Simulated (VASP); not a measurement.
# HC24 in VASP: a series of runs, part 2 of 2

VASP 6.6.1. The steps go on from the part before.

### 3 Relaxation of the atoms, PBE+D3(BJ)

INCAR

```
SYSTEM = HC24
PREC     = Accurate       ! precision mode
ENCUT    = 520            ! plane-wave cutoff, eV
EDIFF    = 1E-7           ! SCF threshold, eV
ISMEAR   = 0              ! smearing method
SIGMA    = 0.1            ! smearing width, eV
LREAL    = .FALSE.        ! projectors in reciprocal space
LASPH    = .TRUE.         ! aspherical terms in the spheres
NELM     = 120            ! most SCF steps
ALGO     = Normal         ! electronic algorithm
ISIF     = 2              ! what is computed and relaxed
LWAVE    = .FALSE.        ! write WAVECAR
LCHARG   = .FALSE.        ! write CHGCAR
LDIPOL   = .TRUE.       
IDIPOL   = 3            
DIPOL    = 0.5 0.5 0.468
GGA      = PE             ! functional
IVDW     = 12             ! dispersion correction
IBRION   = 2              ! ionic algorithm
NSW      = 90             ! ionic steps
EDIFFG   = -0.03          ! ionic threshold
GGA_COMPAT= .FALSE.      
NELMIN   = 4            
NELMDL   = -8           
KPAR     = 4
```

KPOINTS

```
regular mesh
0
G
  6 6 1
  0 0 0
```

POSCAR

```
HC24
1.0
    4.9299480836      0.0000000000      0.0000000000
   -2.4649740418      4.2694602798      0.0000000000
    0.0000000000      0.0000000000     25.7441730399
C H
24 1
Selective dynamics
Direct
    0.0000000000      0.0000000000      0.3301718018  F F F
    0.0000000000      0.5000000000      0.3301718018  F F F
    0.5000000000      0.0000000000      0.3301718018  F F F
    0.5000000000      0.5000000000      0.3301718018  F F F
    0.1666666667      0.3333333333      0.3301718018  F F F
    0.1666666667      0.8333333333      0.3301718018  F F F
    0.6666666667      0.3333333333      0.3301718018  F F F
    0.6666666667      0.8333333333      0.3301718018  F F F
    0.0000000000      0.0000000000      0.4611562586  T T T
    0.0000000000      0.5000000000      0.4611562586  T T T
    0.5000000000      0.0000000000      0.4611562586  T T T
    0.5000000000      0.5000000000      0.4611562586  T T T
    0.3333333333      0.1666666667      0.4611562586  T T T
    0.3333333333      0.6666666667      0.4611562586  T T T
    0.8333333333      0.1666666667      0.4611562586  T T T
    0.8333333333      0.6666666667      0.4611562586  T T T
    0.0000000000      0.0000000000      0.5921407154  T T T
    0.0000000000      0.5000000000      0.5921407154  T T T
    0.5000000000      0.0000000000      0.5921407154  T T T
    0.5000000000      0.5000000000      0.5921407154  T T T
    0.1666666667      0.3333333333      0.5921407154  T T T
    0.1666666667      0.8333333333      0.5921407154  T T T
    0.6666666667      0.3333333333      0.5921407154  T T T
    0.6666666667      0.8333333333      0.5921407154  T T T
    0.6666666667      0.8333333333      0.6340919561  T T T
```

Potentials or basis: VASP PAW PBE potentials, release 64 (C, H).

Run with:

```
> cat potpaw_PBE.64/C/POTCAR potpaw_PBE.64/H/POTCAR > POTCAR
> mpirun -np 4 vasp_std > vasp.out
```

OUTCAR:

```text
SYSTEM = HC24
   PREC = Accurate
   ENCUT = 520
   EDIFF = 1E-7
   ISMEAR = 0
   LREAL = .FALSE.
   LASPH = .TRUE.
   NELM = 120
   ISIF = 2
   GGA = PE
   IVDW = 12
   IBRION = 2
   NSW = 90
   EDIFFG = -0.03
   NELMIN = 4
   NELMDL = -8
 IVDW          = 12

 ion  position               nearest neighbor table
   1  0.000  0.000  0.330-   8 1.42   5 1.42   6 1.42
   2  0.000  0.500  0.330-   7 1.42   6 1.42   5 1.42
   3  0.500  0.000  0.330-   6 1.42   7 1.42   8 1.42
   4  0.500  0.500  0.330-   5 1.42   8 1.42   7 1.42
   5  0.167  0.333  0.330-   4 1.42   1 1.42   2 1.42
   6  0.167  0.833  0.330-   3 1.42   2 1.42   1 1.42
[... 15 lines left out ...]
  22  0.167  0.833  0.592-  19 1.42  18 1.42  17 1.42
  23  0.667  0.333  0.592-  18 1.42  19 1.42  20 1.42
  24  0.667  0.833  0.592-  25 1.08  17 1.42  20 1.42  19 1.42
  25  0.667  0.833  0.634-  24 1.08

  LATTYP: Found a hexagonal cell.
 ALAT       =     4.9299480836
 C/A-ratio  =     5.2219967844

  Lattice vectors:

 A1 = (   4.9299480836,   0.0000000000,   0.0000000000)
 A2 = (  -2.4649740418,   4.2694602798,   0.0000000000)
 A3 = (   0.0000000000,   0.0000000000,  25.7441730399)

Analysis of symmetry for initial positions (statically):
=====================================================================
 Subroutine PRICEL returns:
 Original cell was already a primitive cell.

 Routine SETGRP: Setting up the symmetry group for a
 hexagonal supercell.

 Subroutine GETGRP returns: Found  6 space group operations
 (whereof  2 operations were pure point group operations)
 out of a pool of 24 trial point group operations.

The static configuration has the point symmetry C_1h.
 The point group associated with its full space group is C_3v.

Analysis of symmetry for dynamics (positions and initial velocities):
=====================================================================
 Subroutine PRICEL returns:
 Original cell was already a primitive cell.

 Routine SETGRP: Setting up the symmetry group for a
 hexagonal supercell.

 Subroutine GETGRP returns: Found  6 space group operations
 (whereof  2 operations were pure point group operations)
 out of a pool of 24 trial point group operations.

The dynamic configuration has the point symmetry C_1h.
 The point group associated with its full space group is C_3v.

Analysis of constrained symmetry for selective dynamics:
=====================================================================
 Subroutine PRICEL returns:
 Original cell was already a primitive cell.

 Routine SETGRP: Setting up the symmetry group for a
 hexagonal supercell.

 Subroutine GETGRP returns: Found  6 space group operations
 (whereof  2 operations were pure point group operations)
 out of a pool of 24 trial point group operations.

The constrained configuration has the point symmetry C_1h.
 The point group associated with its full space group is C_3v.

[... 104 lines left out ...]
  0.500000  0.000000  0.000000      3.000000
  0.166667  0.166667  0.000000      6.000000
  0.333333  0.166667  0.000000     12.000000
  0.333333  0.333333  0.000000      2.000000
   k-points           NKPTS =      7   k-points in BZ     NKDIM =      7   number of bands    NBANDS=     61
   number of dos      NEDOS =    301   number of ions     NIONS =     25
   total plane-waves  NPLWV = 307200
   dimension x,y,z NGX =    40 NGY =   40 NGZ =  192
   dimension x,y,z NGXF=    80 NGYF=   80 NGZF=  384
   ions per type =              24   1
   NGX,Y,Z   is equivalent  to a cutoff of  13.49, 13.49, 12.40 a.u.
   NGXF,Y,Z  is equivalent  to a cutoff of  26.98, 26.98, 24.80 a.u.
 SYSTEM =  HC24
   PREC   = accura    normal or accurate (medium, high low for compatibility)
   ISTART =      0    job   : 0-new  1-cont  2-samecut
   ICHARG =      2    charge: 1-file 2-atom 10-const
   ISPIN  =      1    spin polarized calculation?
   LNONCOLLINEAR =      F non collinear calculations
   LSORBIT =      F    spin-orbit coupling
   LASPH  =      T    aspherical Exc in radial PAW
   ENCUT  =  520.0 eV  38.22 Ry    6.18 a.u.   9.17  9.17 47.87*2*pi/ulx,y,z
   NELM   =    120;   NELMIN=  4; NELMDL= -8     # of ELM steps
   EDIFF  = 0.1E-06   stopping-criterion for ELM
   LREAL  =      F    real-space projection
   EDIFFG = -.3E-01   stopping-criterion for IOM
   NSW    =     90    number of steps for IOM
   IBRION =      2    ionic relax: 0-MD 1-quasi-New 2-CG
   NFREE  =      1    steps in history (QN), initial steepest desc. (CG)
   ISIF   =      2    stress and relaxation
   ISYM   =      2    0-nonsym 1-usesym 2-fastsym
   POTIM  = 0.5000    time-step for ionic-motion
   TEBEG  =    0.0;   TEEND  =   0.0 temperature during run
   PSTRESS=    0.0 pullay stress
   NELECT =      97.0000    total number of electrons
   NUPDOWN=      -1.0000    fix difference up-down
   EMIN   =  10.00;   EMAX   =-10.00  energy-range for DOS
   EFERMI =   0.00;   METHOD = LEGACY
   ISMEAR =     0;   SIGMA  =   0.10  broadening in eV -4-tet -1-fermi 0-gaus
   EFERMI_NEDOS =   21; number of points for ismear=-14 and -15
   IALGO  =     38    algorithm
   IMIX   =      4    mixing-type and parameters
     AMIX     =   0.40;   BMIX     =  1.00
     AMIX_MAG =   1.60;   BMIX_MAG =  1.00
  volume/ion in A,a.u.               =      21.67       146.27
  Fermi-wavevector in a.u.,A,eV,Ry     =   0.922644  1.743544 11.582249  0.851271
  Thomas-Fermi vector in A             =   2.048193
   LORBIT       =      0    0 simple, 1 ext, 2 COOP (PROOUT), +10 PAW based schemes
   GGA     = PE    functional components
   LHFCALC =     F    Hartree Fock is set to
   AEXX    =    0.0000 exact exchange contribution
   IVDW    =    12    specifies the selected vdW correction
   LEPSILON=     F    determine dielectric tensor
   LRPA    =     F    only Hartree local field effects (RPA)
 conjugate gradient relaxation of ions
 non-spin polarized calculation
 Gauss-broadening in eV      SIGMA  =   0.10
  energy-cutoff  :      520.00
  volume of cell :      541.87
 maximum number of plane-waves:     14642
 NGX is ok and might be reduce to    40

--------------------------------------- Ionic step        1  -------------------------------------------

 number of electron      97.0000003 magnetization

 Free energy of the ion-electron system (eV)
  ---------------------------------------------------
  ext. energy  EPLUGINS =         0.00000000
  ---------------------------------------------------
  free energy    TOTEN  =      -222.09911433 eV

  energy without entropy =     -222.06683973  energy(sigma->0) =     -222.08297703

------------------------ aborting loop because EDIFF is reached ----------------------------------------

 Edisp (eV)   -3.18663

 E8    (eV) :    -0.9313
[... 174 lines left out ...]
  FREE ENERGIE OF THE ION-ELECTRON SYSTEM (eV)
  ---------------------------------------------------
  free  energy   TOTEN  =      -225.6124788531 eV

  energy  without entropy=     -225.5742715889  energy(sigma->0) =     -225.59337522

[... ionic steps 4 to 12 ...]

--------------------------------------- Ionic step       13  -------------------------------------------

 number of electron      97.0000002 magnetization

------------------------ aborting loop because EDIFF is reached ----------------------------------------
[... 121 lines left out ...]
--------------------------------------- Ionic step       15  -------------------------------------------

 number of electron      97.0000002 magnetization

 dipolmoment           0.000000      0.000000     -0.090052 electrons x Angstroem

 Free energy of the ion-electron system (eV)
  ---------------------------------------------------
  ext. energy  EPLUGINS =         0.00000000
  ---------------------------------------------------
  free energy    TOTEN  =      -222.94178850 eV

  energy without entropy =     -222.90097186  energy(sigma->0) =     -222.92138018

 E-fermi :  -0.4810     XC(G=0):  -4.4632

 val. band max:       -0.5141860105   @ k =   0.1667   0.1667   0.0000
 cond. band min:      -0.4674258097   @ k =   0.3333   0.3333   0.0000
 fundamental gap:      0.0467602008
 Fermi energy:        -0.4810364807

 k-point     1 :       0.0000    0.0000    0.0000
  band No.  band energies     occupation
      1     -20.2315      2.00000
      2     -20.0535      2.00000
      3     -19.9174      2.00000
      4     -15.0940      2.00000
      5     -14.9657      2.00000
      6     -14.9657      2.00000
[... 430 lines left out ...]
     59       5.7705      0.00000
     60       5.7718      0.00000
 [bands above 60 left out]

------------------------ aborting loop because EDIFF is reached ----------------------------------------

 vacuum level on the upper side and lower side of the slab       (xc-potential included)        -0.398         0.345

 Edisp (eV)   -3.20219

 E8    (eV) :    -0.9370

  FORCE on cell =-STRESS in cart. coord.  units (eV):
  Direction    XX          YY          ZZ          XY          YZ          ZX
  --------------------------------------------------------------------------------------
  -------------------------------------------------------------------------------------
  Total       4.04358     4.04358     0.00779     0.00000     0.00000     0.00000
  in kB      11.95592    11.95592     0.02304     0.00000     0.00000     0.00000
  external pressure =        7.98 kB  Pullay stress =        0.00 kB
[... 40 lines left out ...]
  FREE ENERGIE OF THE ION-ELECTRON SYSTEM (eV)
  ---------------------------------------------------
  free  energy   TOTEN  =      -226.1439752905 eV

  energy  without entropy=     -226.1031586509  energy(sigma->0) =     -226.12356697

 reached required accuracy - stopping structural energy minimisation

 vacuum level on the upper side and lower side of the slab         3.020         3.784
```

It took 49 min on 4 MPI ranks of Oxide Virtual Turin-like, shared host; peak memory 0.84 GiB.

Results:

```yaml
Free_energy: -226.1440 eV
Energy_gained_by_relaxing: 34.3 meV/atom
Ionic_steps: 15
Band_gap_on_the_k_mesh: zero (an odd number of electrons rules out a gap without spin polarisation)
Dispersion_energy_per_atom: -0.128 eV
```

Step by step:
```csv
step,energy change (eV),largest force on free atoms (eV/Å),pressure (GPa)
1,0.0000,3.1681,1.52
2,0.6940,7.4519,2.22
3,-0.3267,1.7497,1.51
4,-0.6355,1.0671,1.28
5,-0.6891,1.0034,1.09
6,-0.7556,1.8443,0.70
7,-0.7915,0.9118,0.84
8,-0.8260,0.7400,0.78
9,-0.8408,0.5503,0.81
10,-0.8520,0.2965,0.82
11,-0.8524,0.3674,0.83
12,-0.8575,0.1455,0.80
13,-0.8576,0.1030,0.80
14,-0.8578,0.1012,0.79
15,-0.8582,0.0291,0.80
```

Final structure:
```
CELL_PARAMETERS angstrom
4.92995 0.00000 0.00000
-2.46497 4.26946 0.00000
0.00000 0.00000 25.74417
ATOMIC_POSITIONS crystal
C 0.00000 0.00000 0.33017
C 0.00000 0.50000 0.33017
C 0.50000 0.00000 0.33017
C 0.50000 0.50000 0.33017
C 0.16667 0.33333 0.33017
C 0.16667 0.83333 0.33017
C 0.66667 0.33333 0.33017
C 0.66667 0.83333 0.33017
C 0.00005 0.00002 0.46117
C 0.00000 0.50000 0.46119
C 0.49998 0.00002 0.46117
C 0.49998 0.49995 0.46117
C 0.33333 0.16667 0.46106
C 0.33330 0.66665 0.46117
C 0.83335 0.16670 0.46117
C 0.83335 0.66665 0.46117
C 0.00636 0.00318 0.58897
C 0.00000 0.50000 0.59102
C 0.49682 0.00318 0.58897
C 0.49682 0.49364 0.58897
C 0.16764 0.33236 0.58895
C 0.16764 0.83528 0.58895
C 0.66472 0.33236 0.58895
C 0.66667 0.83333 0.60120
H 0.66667 0.83333 0.64520
```

Caveat: an odd number of electrons without spin polarisation forces a metal; a magnetic or distorted state may lie lower.

The gap in the log of VASP goes by the Fermi energy; the results here count the filled bands.